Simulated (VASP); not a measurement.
# NbInSe4 (F-43m) in VASP: notebook

NbInSe4 is run at these levels: PBE; tasks: single point.

Program: VASP 6.6.1. These are calculated values, not measurements. Logs are shortened: lines on timing, memory, paths and dates and some standing lists are left out, and cuts for length are marked.

## Step 1: The cell of the first run

Symmetry: F-43m, No. 216, cubic system. Conventional cell: a = 8.336 Å, b = 8.336 Å, c = 8.336 Å, α = 90.00°, β = 90.00°, γ = 90.00°. Within 4.5 Å of Nb (site symmetry -43m) lie 12 Se at 3.46 Å and 4 In at 3.61 Å. In (site symmetry -43m) has 12 Se at 3.45 Å and 4 Nb at 3.61 Å within 4.5 Å. Se (site symmetry 3m) has 6 Se at 2.92 to 2.97 Å and 3 In at 3.45 Å and 3 Nb at 3.46 Å within 3.8 Å.

The cell was generated, and may not be a known phase.

## Step 2: Single point, PBE, collinear spin

INCAR reads:

```
SYSTEM = NbInSe4
ALGO     = Normal         ! electronic algorithm
EDIFF    = 1E-6           ! SCF threshold, eV
ENCUT    = 500            ! plane-wave cutoff, eV
GGA      = PE             ! functional
GGA_COMPAT= .FALSE.      
ISIF     = 2              ! what is computed and relaxed
ISMEAR   = 0              ! smearing method
ISPIN    = 2              ! spin polarisation
LASPH    = .TRUE.         ! aspherical terms in the spheres
LCHARG   = .FALSE.        ! write CHGCAR
LMAXMIX  = 4              ! l up to which the mixer works
LORBIT   = 11             ! projections on sites
LREAL    = .FALSE.        ! projectors in reciprocal space
LWAVE    = .FALSE.        ! write WAVECAR
MAGMOM   = 2.75 0.07 -0.13 -0.13 -0.13 -0.13 ! initial moments
NBANDS   = 38             ! bands
NELM     = 200            ! most SCF steps
PREC     = Accurate       ! precision mode
SIGMA    = 0.1            ! smearing width, eV
```

KPOINTS reads:

```
k-points
0
G
  4 4 4
  0 0 0
```

POSCAR reads:

```
NbInSe4
1.0
    0.0000000000      4.1682059900      4.1682059900
    4.1682059900      0.0000000000      4.1682059900
    4.1682059900      4.1682059900      0.0000000000
Nb In Se
1 1 4
Direct
    0.5000000000      0.5000000000      0.5000000000
    0.2500000000      0.2500000000      0.2500000000
    0.8761717800      0.3714846700      0.8761717800
    0.8761717800      0.8761717800      0.3714846700
    0.8761717800      0.8761717800      0.8761717800
    0.3714846700      0.8761717800      0.8761717800
```

Potentials or basis: VASP PAW PBE potentials, release 64 (Nb_sv, In_d, Se).

Started as:

```bash
cat potpaw_PBE.64/Nb_sv/POTCAR potpaw_PBE.64/In_d/POTCAR potpaw_PBE.64/Se/POTCAR > POTCAR
mpirun -np 1 vasp_std > vasp.out
```

OUTCAR:

```text
SYSTEM = NbInSe4
   EDIFF = 1E-6
   ENCUT = 500
   GGA = PE
   ISIF = 2
   ISMEAR = 0
   ISPIN = 2
   LASPH = .TRUE.
   LORBIT = 11
   LREAL = .FALSE.
   NELM = 200
   PREC = Accurate

 ion  position               nearest neighbor table
   1  0.500  0.500  0.500-
   2  0.250  0.250  0.250-
   3  0.876  0.371  0.876-
   4  0.876  0.876  0.371-
   5  0.876  0.876  0.876-
   6  0.371  0.876  0.876-

  LATTYP: Found a face centered cubic cell.
 ALAT       =     8.3364119800

  Lattice vectors:

 A1 = (   0.0000000000,   4.1682059900,   4.1682059900)
 A2 = (   4.1682059900,   0.0000000000,   4.1682059900)
 A3 = (   4.1682059900,   4.1682059900,   0.0000000000)

Analysis of symmetry for initial positions (statically):
=====================================================================
 Subroutine PRICEL returns:
 Original cell was already a primitive cell.

 Routine SETGRP: Setting up the symmetry group for a
 face centered cubic supercell.

 Subroutine GETGRP returns: Found 24 space group operations
 (whereof 24 operations were pure point group operations)
 out of a pool of 48 trial point group operations.

The static configuration has the point symmetry T_d .

Analysis of symmetry for dynamics (positions and initial velocities):
=====================================================================
 Subroutine PRICEL returns:
 Original cell was already a primitive cell.

 Routine SETGRP: Setting up the symmetry group for a
 face centered cubic supercell.

 Subroutine GETGRP returns: Found 24 space group operations
 (whereof 24 operations were pure point group operations)
 out of a pool of 48 trial point group operations.

The dynamic configuration has the point symmetry T_d .

Analysis of structural, dynamic, and magnetic symmetry:
=====================================================================
 Subroutine PRICEL returns:
 Original cell was already a primitive cell.

 Routine SETGRP: Setting up the symmetry group for a
 face centered cubic supercell.

 Subroutine GETGRP returns: Found 24 space group operations
 (whereof 24 operations were pure point group operations)
 out of a pool of 48 trial point group operations.

The overall configuration has the point symmetry T_d .

 Subroutine INISYM returns: Found 24 space group operations
 (whereof 24 operations are pure point group operations),
 and found     1 'primitive' translations
[... 116 lines left out ...]
   LRPA    =     F    only Hartree local field effects (RPA)
 spin polarized calculation
 Gauss-broadening in eV      SIGMA  =   0.10
  energy-cutoff  :      500.00
  volume of cell :      144.84
 maximum number of plane-waves:      3708
 NGX is ok and might be reduce to    48

 number of electron      50.0000001 magnetization       2.5417886

 Free energy of the ion-electron system (eV)
  ---------------------------------------------------
  ext. energy  EPLUGINS =         0.00000000
  ---------------------------------------------------
  free energy    TOTEN  =       -22.43961049 eV

  energy without entropy =      -22.41456256  energy(sigma->0) =      -22.42708652

 E-fermi :   5.8884     XC(G=0): -10.0696

 val. band max:        5.8824999771   @ k =  -0.2500   0.2500   0.0000
 cond. band min:       5.9115987160   @ k =   0.2500   0.0000   0.0000
 fundamental gap:      0.0290987389
 Fermi energy:         5.8884198550

 spin component 1

 k-point     1 :       0.0000    0.0000    0.0000
  band No.  band energies     occupation
      1     -50.3666      1.00000
      2     -26.5102      1.00000
      3     -26.5102      1.00000
      4     -26.5102      1.00000
      5      -9.5647      1.00000
      6      -8.7348      1.00000
[... 309 lines left out ...]
     36      11.2283      0.00000
     37      11.6867      0.00000
 Fermi energy:         5.8884198550

 spin component 2

 k-point     1 :       0.0000    0.0000    0.0000
  band No.  band energies     occupation
      1     -48.9185      1.00000
      2     -24.8509      1.00000
      3     -24.8509      1.00000
      4     -24.8509      1.00000
      5      -9.6540      1.00000
      6      -8.7246      1.00000
[... 309 lines left out ...]
     36      11.5488      0.00000
     37      12.3986      0.00000
 [bands above 37 left out]

------------------------ aborting loop because EDIFF is reached ----------------------------------------

  FORCE on cell =-STRESS in cart. coord.  units (eV):
  Direction    XX          YY          ZZ          XY          YZ          ZX
  --------------------------------------------------------------------------------------
  -------------------------------------------------------------------------------------
  Total       -2.5437234     -2.5437234     -2.5437234      0.0000000      0.0000000      0.0000000
  in kB      -28.1386305    -28.1386305    -28.1386305      0.0000000      0.0000000      0.0000000
  external PRESSURE =     -28.1386305 kB  Pullay stress =       0.0000000 kB

 VOLUME and BASIS-vectors are now :
 -----------------------------------------------------------------------------
  energy-cutoff  :      500.00
  volume of cell :      144.84
      direct lattice vectors                 reciprocal lattice vectors
     0.000000000  4.168205990  4.168205990    -0.119955684  0.119955684  0.119955684
     4.168205990  0.000000000  4.168205990     0.119955684 -0.119955684  0.119955684
     4.168205990  4.168205990  0.000000000     0.119955684  0.119955684 -0.119955684

 POSITION                                       TOTAL-FORCE (eV/Angst)
 -----------------------------------------------------------------------------------
      4.16821      4.16821      4.16821        -0.000000     -0.000000      0.000000
      2.08410      2.08410      2.08410        -0.000000     -0.000000      0.000000
      5.20049      7.30413      5.20049         0.104686     -0.104686      0.104686
      5.20049      5.20049      7.30413         0.104686      0.104686     -0.104686
      7.30413      7.30413      7.30413        -0.104686     -0.104686     -0.104686
      7.30413      5.20049      5.20049        -0.104686      0.104686      0.104686
 -----------------------------------------------------------------------------------
    total drift:                               -0.000027     -0.000027     -0.000027

  FREE ENERGIE OF THE ION-ELECTRON SYSTEM (eV)
  ---------------------------------------------------
  free  energy   TOTEN  =       -22.4396104932 eV

  energy  without entropy=      -22.4145625558  energy(sigma->0) =      -22.42708652

 total charge

# of ion       s       p       d       tot
------------------------------------------
    1        2.076   5.897   2.524  10.496
    2        1.085   0.280   9.855  11.220
    3        1.537   2.089   0.046   3.671
    4        1.537   2.089   0.046   3.671
    5        1.537   2.089   0.046   3.671
    6        1.537   2.089   0.046   3.671
--------------------------------------------------
tot          9.308  14.531  12.561  36.401

 magnetization (x)

# of ion       s       p       d       tot
------------------------------------------
    1        0.035   0.016   2.070   2.121
    2       -0.022   0.049   0.005   0.032
    3        0.001  -0.106   0.003  -0.103
    4        0.001  -0.106   0.003  -0.103
    5        0.001  -0.106   0.003  -0.103
    6        0.001  -0.106   0.003  -0.103
--------------------------------------------------
tot          0.016  -0.359   2.085   1.743
```

stdout:

```text
POSCAR found type information on POSCAR NbInSe
 POSCAR found :  3 types and       6 ions
 scaLAPACK will be used
 LDA part: xc-table for (Slater+PW92), standard interpolation
 POSCAR, INCAR and KPOINTS ok, starting setup
 FFT: planning ... GRIDC
 FFT: planning ... GRID_SOFT
 FFT: planning ... GRID
 WAVECAR not read
 entering main loop
```

Run time: 4.4 min. Hardware: 1 thread of Oxide Virtual Turin-like, shared host; peak memory 0.39 GiB.

Results:

```yaml
Free_energy: -22.4396 eV
Pressure: -2.8 GPa
Largest_force: 0.181 eV/Å
Net_moment: 2.54 μB per cell
Site_moments: Nb +2.12; In +0.03; Se -0.10 μB
Valence_electrons_inside_the_program's_atomic_spheres: Nb 10.50; In 11.22; Se 3.67
```

Forces on the atoms (eV/Å):
```
Nb   0.000  0.000  0.000
In   0.000  0.000  0.000
Se   0.105 -0.105  0.105
Se   0.105  0.105 -0.105
Se  -0.105 -0.105 -0.105
Se  -0.105  0.105  0.105
```

Caveat: spin-orbit coupling is left out, which moves the levels of the heavy elements.

## Step 3: Single point, PBE, collinear spin

This run uses another cell than the first one, of 22.62 Å³/atom.

INCAR reads:

```
PREC     = Accurate       # precision mode
ENCUT    = 500            # plane-wave cutoff, eV
EDIFF    = 1E-6           # SCF threshold, eV
ISMEAR   = 0              # smearing method
SIGMA    = 0.1            # smearing width, eV
LREAL    = F              # projectors in reciprocal space
LASPH    = T              # aspherical terms in the spheres
NELM     = 200            # most SCF steps
ALGO     = Normal         # electronic algorithm
ISIF     = 2              # what is computed and relaxed
LWAVE    = F              # write WAVECAR
LCHARG   = F              # write CHGCAR
ISPIN    = 2              # spin polarisation
MAGMOM   = 2.75 0 -0.13 -0.13 -0.13 -0.13 # initial moments
LORBIT   = 11             # projections on sites
LMAXMIX  = 4              # l up to which the mixer works
GGA      = PE             # functional
NBANDS   = 38             # bands
GGA_COMPAT= F
```

KPOINTS reads:

```
regular mesh
0
Gamma
  8 8 8
```

POSCAR reads:

```
NbInSe4
1.0
    0.0000000000      4.0788024851      4.0788024851
    4.0788024851      0.0000000000      4.0788024851
    4.0788024851      4.0788024851      0.0000000000
Nb In Se
1 1 4
Direct
    0.5000000000      0.5000000000      0.5000000000
    0.2500000000      0.2500000000      0.2500000000
    0.8745070848      0.3764787457      0.8745070848
    0.8745070848      0.8745070848      0.3764787457
    0.8745070848      0.8745070848      0.8745070848
    0.3764787457      0.8745070848      0.8745070848
```

Potentials or basis: VASP PAW PBE potentials, release 64 (Nb_sv, In_d, Se).

Started as:

```bash
cat potpaw_PBE.64/Nb_sv/POTCAR potpaw_PBE.64/In_d/POTCAR potpaw_PBE.64/Se/POTCAR > POTCAR
mpirun -np 1 vasp_std > vasp.out
```

OUTCAR:

```text
PREC = Accurate
   ENCUT = 500
   EDIFF = 1E-6
   ISMEAR = 0
   LREAL = F
   LASPH = T
   NELM = 200
   ISIF = 2
   ISPIN = 2
   LORBIT = 11
   GGA = PE

 ion  position               nearest neighbor table
   1  0.500  0.500  0.500-   2 3.53   2 3.53   2 3.53   2 3.53
   2  0.250  0.250  0.250-   3 3.38   4 3.38   6 3.38   5 3.38   5 3.38   5 3.38   3 3.38   3 3.38
                             6 3.38   4 3.38   4 3.38   6 3.38   1 3.53   1 3.53   1 3.53   1 3.53
   3  0.875  0.376  0.875-   2 3.38   2 3.38   2 3.38
   4  0.875  0.875  0.376-   2 3.38   2 3.38   2 3.38
   5  0.875  0.875  0.875-   2 3.38   2 3.38   2 3.38
   6  0.376  0.875  0.875-   2 3.38   2 3.38   2 3.38
[... 2164 lines left out ...]
      4.07880      4.07880      4.07880        -0.000000      0.000000     -0.000000
      2.03940      2.03940      2.03940        -0.000000     -0.000000     -0.000000
      5.10252      7.13388      5.10252        -0.000232      0.000232     -0.000232
      5.10252      5.10252      7.13388        -0.000232     -0.000232      0.000232
      7.13388      7.13388      7.13388         0.000232      0.000232      0.000232
      7.13388      5.10252      5.10252         0.000232     -0.000232     -0.000232
 -----------------------------------------------------------------------------------
    total drift:                               -0.000000     -0.000000     -0.000000

  FREE ENERGIE OF THE ION-ELECTRON SYSTEM (eV)
  ---------------------------------------------------
  free  energy   TOTEN  =       -22.6803313220 eV

  energy  without entropy=      -22.6618687565  energy(sigma->0) =      -22.67110004

 total charge

# of ion       s       p       d       tot
------------------------------------------
    1        2.081   5.902   2.527  10.510
    2        1.076   0.313   9.859  11.249
    3        1.539   2.096   0.058   3.693
    4        1.539   2.096   0.058   3.693
    5        1.539   2.096   0.058   3.693
    6        1.539   2.096   0.058   3.693
--------------------------------------------------
tot          9.315  14.602  12.617  36.533

 magnetization (x)

# of ion       s       p       d       tot
------------------------------------------
    1        0.037   0.017   2.032   2.086
    2       -0.022   0.063   0.007   0.048
    3        0.004  -0.031   0.005  -0.021
    4        0.004  -0.031   0.005  -0.021
    5        0.004  -0.031   0.005  -0.021
    6        0.004  -0.031   0.005  -0.021
--------------------------------------------------
tot          0.033  -0.043   2.060   2.049
```

Wall time 9.1 min (1 thread of Oxide Virtual Turin-like, shared host); peak memory 0.41 GiB.

What came out:

* Free energy: -22.6803 eV
* Pressure: 0.0 GPa
* Net moment: 3.03 μB per cell
* Site moments: Nb +2.09; In +0.05; Se -0.02 μB
* Valence electrons inside the program's atomic spheres: Nb 10.51; In 11.25; Se 3.69

Levels at points of the mesh, in eV from the Fermi level:
Spin up:
| k point | band 23 | band 24 | band 25 | band 26 | band 27 | band 28 | band 29 | band 30 | band 31 | band 32 |
| --- | --- | --- | --- | --- | --- | --- | --- | --- | --- | --- |
| (0.00, 0.00, 0.00) | -0.83 | 0.47 | 0.47 | 0.86 | 0.86 | 0.86 | 1.12 | 1.12 | 1.12 | 1.57 |
| (0.50, 0.00, 0.00) | -2.66 | -0.44 | -0.44 | -0.15 | 0.19 | 0.19 | 0.63 | 0.94 | 1.88 | 1.88 |
| (0.50, 0.50, 0.00) | -2.31 | -0.97 | -0.87 | -0.87 | -0.70 | -0.21 | 0.82 | 1.74 | 1.74 | 1.93 |
Spin down:
```tsv
k point	band 22	band 23	band 24	band 25	band 26	band 27
(0.00, 0.00, 0.00)	0.31	0.31	0.79	0.79	0.79	2.06
(0.50, 0.00, 0.00)	-2.60	-2.34	0.86	0.97	0.97	1.05
(0.50, 0.50, 0.00)	-2.63	-2.35	-0.97	0.60	0.60	0.75
```

Caveat: spin-orbit coupling is left out, which moves the levels of the heavy elements.
